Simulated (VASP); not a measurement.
# In7CoSb8 (F-43m) in VASP: single point with PBEsol

Aim: the single point of In7CoSb8 with PBEsol.

All numbers are computed with VASP 6.6.1; they aren't measurements. Logs are shortened: lines on timing, memory, paths and dates and some standing lists are left out, and cuts for length are marked.

## 1. The cell of the first run

It takes space group F-43m (No. 216, cubic). The conventional cell has a = 12.956 Å, b = 12.956 Å, c = 12.956 Å, α = 90.00°, β = 90.00°, γ = 90.00°. Within 3.5 Å of Co (site symmetry -43m) lie 4 Sb at 2.64 Å. In (site symmetry 2mm) has 4 Sb at 2.83 to 2.84 Å within 3.7 Å. In (site symmetry -43m) has 4 Sb at 2.82 Å within 3.7 Å. Within 3.5 Å of Sb (site symmetry 3m) lie 1 Co at 2.64 Å and 3 In at 2.84 Å. Within 3.7 Å of Sb (site symmetry 3m) lie 4 In at 2.82 to 2.83 Å.

## 2. Single point, PBEsol, collinear spin, ferromagnetic start

Input file INCAR:

```
SYSTEM = In7CoSb8
  PREC = Accurate
  ENCUT = 600
  EDIFF = 1E-6
  ISMEAR = 0
  SIGMA = 0.05
  LREAL = .False.
  LASPH = .True.
  NELM = 200
  ALGO = Normal
  ISIF = 2
  LWAVE = .False.
  LCHARG = .True.
  ISPIN = 2
  MAGMOM = 4 0 0 0 0 0 0 0 0 0 0 0 0 0 0 0
  LORBIT = 11
  LMAXMIX = 4
  GGA = PS
  LELF = .True.
  LVHAR = .True.
  NBANDS = 88
  GGA_COMPAT = .False.
```

Input file KPOINTS:

```
Automatic mesh
0
Gamma
  2 2 2
  0 0 0
```

Input file POSCAR:

```
In7CoSb8
1.0
    0.0000000000      6.4782000000      6.4782000000
    6.4782000000      0.0000000000      6.4782000000
    6.4782000000      6.4782000000      0.0000000000
Co In Sb
1 7 8
Direct
    1.0000000000      0.0000000000      1.0000000000
    0.0041435421      0.0041435421      0.4958564579
    0.0041435421      0.4958564579      0.0041435421
    0.0041435421      0.4958564579      0.4958564579
    0.4958564579      0.0041435421      0.0041435421
    0.4958564579      0.0041435421      0.4958564579
    0.4958564579      0.4958564579      0.0041435421
    0.5000000000      0.5000000000      0.5000000000
    0.1174515371      0.1174515371      0.1174515371
    0.1174515371      0.1174515371      0.6476453887
    0.1174515371      0.6476453887      0.1174515371
    0.1230022386      0.6256659205      0.6256659205
    0.6476453887      0.1174515371      0.1174515371
    0.6256659205      0.1230022386      0.6256659205
    0.6256659205      0.6256659205      0.1230022386
    0.6256659205      0.6256659205      0.6256659205
```

Potentials or basis: VASP PAW PBE potentials, release 64 (Co, In_d, Sb).

The run is started by

```sh
> cat potpaw_PBE.64/Co/POTCAR potpaw_PBE.64/In_d/POTCAR potpaw_PBE.64/Sb/POTCAR > POTCAR
> mpirun -np 1 vasp_std > vasp.out
```

OUTCAR:

```text
SYSTEM = In7CoSb8
   PREC = Accurate
   ENCUT = 600
   EDIFF = 1E-6
   ISMEAR = 0
   LREAL = .False.
   LASPH = .True.
   NELM = 200
   ISIF = 2
   ISPIN = 2
   LORBIT = 11
   GGA = PS

 ion  position               nearest neighbor table
   1  0.000  0.000  0.000-  10 2.64  11 2.64  13 2.64   9 2.64
   2  0.004  0.004  0.496-  12 2.83  14 2.83   9 2.84  10 2.84
   3  0.004  0.496  0.004-  12 2.83  15 2.83   9 2.84  11 2.84
   4  0.004  0.496  0.496-  16 2.83  12 2.83  10 2.84  11 2.84
   5  0.496  0.004  0.004-  14 2.83  15 2.83   9 2.84  13 2.84
   6  0.496  0.004  0.496-  16 2.83  14 2.83  10 2.84  13 2.84
[... 8 lines left out ...]
  15  0.626  0.626  0.123-   8 2.82   5 2.83   3 2.83   7 2.83
  16  0.626  0.626  0.626-   8 2.82   6 2.83   7 2.83   4 2.83

  LATTYP: Found a face centered cubic cell.
 ALAT       =    12.9564000000

  Lattice vectors:

 A1 = (   0.0000000000,   6.4782000000,   6.4782000000)
 A2 = (   6.4782000000,   0.0000000000,   6.4782000000)
 A3 = (   6.4782000000,   6.4782000000,   0.0000000000)

Analysis of symmetry for initial positions (statically):
=====================================================================
 Subroutine PRICEL returns:
 Original cell was already a primitive cell.

 Routine SETGRP: Setting up the symmetry group for a
 face centered cubic supercell.

 Subroutine GETGRP returns: Found 24 space group operations
 (whereof 24 operations were pure point group operations)
 out of a pool of 48 trial point group operations.

The static configuration has the point symmetry T_d .

Analysis of symmetry for dynamics (positions and initial velocities):
=====================================================================
 Subroutine PRICEL returns:
 Original cell was already a primitive cell.

 Routine SETGRP: Setting up the symmetry group for a
 face centered cubic supercell.

 Subroutine GETGRP returns: Found 24 space group operations
 (whereof 24 operations were pure point group operations)
 out of a pool of 48 trial point group operations.

The dynamic configuration has the point symmetry T_d .

Analysis of structural, dynamic, and magnetic symmetry:
=====================================================================
 Subroutine PRICEL returns:
 Original cell was already a primitive cell.

 Routine SETGRP: Setting up the symmetry group for a
 face centered cubic supercell.

 Subroutine GETGRP returns: Found 24 space group operations
 (whereof 24 operations were pure point group operations)
 out of a pool of 48 trial point group operations.

The overall configuration has the point symmetry T_d .

 Subroutine INISYM returns: Found 24 space group operations
 (whereof 24 operations are pure point group operations),
 and found     1 'primitive' translations

----------------------------------------------------------------------------------------

                                     Primitive cell

  volume of cell :     543.7422

  direct lattice vectors                    reciprocal lattice vectors
     0.000000000  6.478200000  6.478200000    -0.077181933  0.077181933  0.077181933
     6.478200000  0.000000000  6.478200000     0.077181933 -0.077181933  0.077181933
     6.478200000  6.478200000  0.000000000     0.077181933  0.077181933 -0.077181933

  length of vectors
     9.161558300  9.161558300  9.161558300     0.133683030  0.133683030  0.133683030

  position of ions in fractional coordinates (direct lattice)
     0.000000000  0.000000000  0.000000000
     0.004143542  0.004143542  0.495856458
     0.004143542  0.495856458  0.004143542
     0.004143542  0.495856458  0.495856458
     0.495856458  0.004143542  0.004143542
     0.495856458  0.004143542  0.495856458
[... 8 lines left out ...]
     0.625665920  0.625665920  0.123002239
     0.625665920  0.625665920  0.625665920

  ion indices of the primitive-cell ions
   primitive index   ion index
                 1           1
                 2           2
                 3           3
                 4           4
                 5           5
                 6           6
[... 8 lines left out ...]
                15          15
                16          16

----------------------------------------------------------------------------------------

 KPOINTS: Automatic mesh

[... 26 lines left out ...]
  0.500000  0.500000  0.000000      3.000000
   k-points           NKPTS =      3   k-points in BZ     NKDIM =      3   number of bands    NBANDS=     88
   number of dos      NEDOS =    301   number of ions     NIONS =     16
   total plane-waves  NPLWV = 512000
   dimension x,y,z NGX =    80 NGY =   80 NGZ =   80
   dimension x,y,z NGXF=   160 NGYF=  160 NGZF=  160
   ions per type =               1   7   8
   NGX,Y,Z   is equivalent  to a cutoff of  14.52, 14.52, 14.52 a.u.
   NGXF,Y,Z  is equivalent  to a cutoff of  29.03, 29.03, 29.03 a.u.
 SYSTEM =  In7CoSb8
   PREC   = accura    normal or accurate (medium, high low for compatibility)
   ISTART =      0    job   : 0-new  1-cont  2-samecut
   ICHARG =      2    charge: 1-file 2-atom 10-const
   ISPIN  =      2    spin polarized calculation?
   LNONCOLLINEAR =      F non collinear calculations
   LSORBIT =      F    spin-orbit coupling
   LASPH  =      T    aspherical Exc in radial PAW
   ENCUT  =  600.0 eV  44.10 Ry    6.64 a.u.  18.30 18.30 18.30*2*pi/ulx,y,z
   NELM   =    200;   NELMIN=  2; NELMDL= -5     # of ELM steps
   EDIFF  = 0.1E-05   stopping-criterion for ELM
   LREAL  =      F    real-space projection
[... 7 lines left out ...]
   TEBEG  =    0.0;   TEEND  =   0.0 temperature during run
   PSTRESS=    0.0 pullay stress
   NELECT =     140.0000    total number of electrons
   NUPDOWN=      -1.0000    fix difference up-down
   EMIN   =  10.00;   EMAX   =-10.00  energy-range for DOS
   EFERMI =   0.00;   METHOD = LEGACY
   ISMEAR =     0;   SIGMA  =   0.05  broadening in eV -4-tet -1-fermi 0-gaus
   EFERMI_NEDOS =   21; number of points for ismear=-14 and -15
   IALGO  =     38    algorithm
   IMIX   =      4    mixing-type and parameters
     AMIX     =   0.40;   BMIX     =  1.00
     AMIX_MAG =   1.60;   BMIX_MAG =  1.00
  volume/ion in A,a.u.               =      33.98       229.33
  Fermi-wavevector in a.u.,A,eV,Ry     =   1.041485  1.968122 14.758127  1.084692
  Thomas-Fermi vector in A             =   2.176108
   LORBIT       =     11    0 simple, 1 ext, 2 COOP (PROOUT), +10 PAW based schemes
   GGA     = PS    functional components
   LHFCALC =     F    Hartree Fock is set to
   AEXX    =    0.0000 exact exchange contribution
   IVDW    =     0    specifies the selected vdW correction
   LEPSILON=     F    determine dielectric tensor
   LRPA    =     F    only Hartree local field effects (RPA)
 spin polarized calculation
 Gauss-broadening in eV      SIGMA  =   0.05
  energy-cutoff  :      600.00
  volume of cell :      543.74
 maximum number of plane-waves:     18192
 NGX is ok and might be reduce to    80

 number of electron     139.9999998 magnetization       1.2362098

 Free energy of the ion-electron system (eV)
  ---------------------------------------------------
  ext. energy  EPLUGINS =         0.00000000
  ---------------------------------------------------
  free energy    TOTEN  =       -63.46821375 eV

  energy without entropy =      -63.45796401  energy(sigma->0) =      -63.46308888

 E-fermi :   4.4238     XC(G=0):  -8.8117

 val. band max:        4.3831669577   @ k =   0.5000   0.0000   0.0000
 cond. band min:       4.4824040015   @ k =   0.5000   0.5000   0.0000
 fundamental gap:      0.0992370438
 Fermi energy:         4.4238074346

 spin component 1

 k-point     1 :       0.0000    0.0000    0.0000
  band No.  band energies     occupation
      1      -9.9149      1.00000
      2      -9.9149      1.00000
      3      -9.9149      1.00000
      4      -9.9141      1.00000
      5      -9.8798      1.00000
      6      -9.8798      1.00000
[... 244 lines left out ...]
     81       8.0613      0.00000
     82       8.6368      0.00000
 Fermi energy:         4.4238074346

 spin component 2

 k-point     1 :       0.0000    0.0000    0.0000
  band No.  band energies     occupation
      1      -9.9148      1.00000
      2      -9.9148      1.00000
      3      -9.9148      1.00000
      4      -9.9136      1.00000
      5      -9.8796      1.00000
      6      -9.8796      1.00000
[... 244 lines left out ...]
     81       8.0596      0.00000
     82       8.6546      0.00000
 [bands above 82 left out]

------------------------ aborting loop because EDIFF is reached ----------------------------------------

  FORCE on cell =-STRESS in cart. coord.  units (eV):
  Direction    XX          YY          ZZ          XY          YZ          ZX
  --------------------------------------------------------------------------------------
  -------------------------------------------------------------------------------------
  Total       -4.8545486     -4.8545486     -4.8545486      0.0000000      0.0000000     -0.0000000
  in kB      -14.3042926    -14.3042926    -14.3042926      0.0000000      0.0000000     -0.0000000
  external PRESSURE =     -14.3042926 kB  Pullay stress =       0.0000000 kB

 VOLUME and BASIS-vectors are now :
 -----------------------------------------------------------------------------
  energy-cutoff  :      600.00
  volume of cell :      543.74
      direct lattice vectors                 reciprocal lattice vectors
     0.000000000  6.478200000  6.478200000    -0.077181933  0.077181933  0.077181933
     6.478200000  0.000000000  6.478200000     0.077181933 -0.077181933  0.077181933
     6.478200000  6.478200000  0.000000000     0.077181933  0.077181933 -0.077181933

 POSITION                                       TOTAL-FORCE (eV/Angst)
 -----------------------------------------------------------------------------------
      0.00000      0.00000      0.00000        -0.000000     -0.000000     -0.000000
      3.23910      3.23910      0.05369        -0.000000     -0.000000     -0.180003
      3.23910      0.05369      3.23910        -0.000000     -0.180003     -0.000000
      6.42451      3.23910      3.23910         0.180003     -0.000000     -0.000000
      0.05369      3.23910      3.23910        -0.180003     -0.000000     -0.000000
      3.23910      6.42451      3.23910        -0.000000      0.180003     -0.000000
[... 8 lines left out ...]
      4.85002      4.85002      8.10638         0.013348      0.013348     -0.013348
      8.10638      8.10638      8.10638        -0.013348     -0.013348     -0.013348
 -----------------------------------------------------------------------------------
    total drift:                               -0.000000     -0.000000     -0.000000

  FREE ENERGIE OF THE ION-ELECTRON SYSTEM (eV)
  ---------------------------------------------------
  free  energy   TOTEN  =       -63.4682137541 eV

  energy  without entropy=      -63.4579640111  energy(sigma->0) =      -63.46308888

 total charge

# of ion       s       p       d       tot
------------------------------------------
    1        0.369   0.280   7.302   7.952
    2        0.871   0.692   9.862  11.425
    3        0.871   0.692   9.862  11.425
    4        0.871   0.692   9.862  11.425
    5        0.871   0.692   9.862  11.425
    6        0.871   0.692   9.862  11.425
[... 8 lines left out ...]
   15        1.128   1.336   0.018   2.483
   16        1.128   1.336   0.018   2.483
--------------------------------------------------
tot         15.543  15.586  76.508 107.637

 magnetization (x)

# of ion       s       p       d       tot
------------------------------------------
    1        0.009   0.017   1.192   1.218
    2       -0.003   0.006  -0.001   0.003
    3       -0.003   0.006  -0.001   0.003
    4       -0.003   0.006  -0.001   0.003
    5       -0.003   0.006  -0.001   0.003
    6       -0.003   0.006  -0.001   0.003
[... 8 lines left out ...]
   15       -0.000  -0.002  -0.000  -0.003
   16       -0.000  -0.002  -0.000  -0.003
--------------------------------------------------
tot         -0.006   0.007   1.190   1.190
```

It took 42 min on 1 thread of Intel Xeon 8259CL, shared host; peak memory 1.5 GiB.

What came out:

| Property | Result |
| --- | --- |
| Free energy | -63.4682 eV |
| Pressure | -1.4 GPa |
| Largest force | 0.978 eV/Å |
| Net moment | 1.24 μB per cell |
| Site moments | Co +1.22; In +0.00; Sb -0.01, -0.00 (each value once) μB |
| Valence electrons inside the program's atomic spheres | Co 7.95; In 11.43, 11.44 (each value once); Sb 2.44, 2.48 (each value once) |

Forces in eV/Å, atoms in the order of the input:
```
Co   0.000  0.000  0.000
In   0.000  0.000 -0.180
In   0.000 -0.180  0.000
In   0.180  0.000  0.000
In  -0.180  0.000  0.000
In   0.000  0.180  0.000
In   0.000  0.000  0.180
In   0.000  0.000  0.000
Sb  -0.565 -0.565 -0.565
Sb   0.565  0.565 -0.565
Sb   0.565 -0.565  0.565
Sb  -0.013  0.013  0.013
Sb  -0.565  0.565  0.565
Sb   0.013 -0.013  0.013
Sb   0.013  0.013 -0.013
Sb  -0.013 -0.013 -0.013
```

Levels at points of the mesh, in eV from the Fermi level:
Spin up:
```csv
k point,band 68,band 69,band 70,band 71,band 72,band 73
"(0.00, 0.00, 0.00)",-0.20,-0.20,0.25,0.75,0.75,0.75
"(0.50, 0.00, 0.00)",-0.86,-0.18,-0.18,0.32,0.32,1.22
"(0.50, 0.50, 0.00)",-0.86,-0.61,-0.49,-0.08,-0.08,1.93
```
Spin down:
```
           k point  band 67  band 68  band 69  band 70  band 71  band 72
(0.00, 0.00, 0.00)    -0.07    -0.07    -0.07     0.26     0.84     0.84
(0.50, 0.00, 0.00)    -0.34    -0.11    -0.04    -0.04     0.76     0.76
(0.50, 0.50, 0.00)    -0.61    -0.31    -0.12     0.06     0.47     0.47
```

Caveat: the k points lie up to 0.42 Å⁻¹ apart; the PAW data sets were made with another functional, which shifts forces and pressure a little; spin-orbit coupling is left out, which moves the levels of the heavy elements; a cell with one magnetic atom can't hold antiferromagnetic order, which such compounds often take.
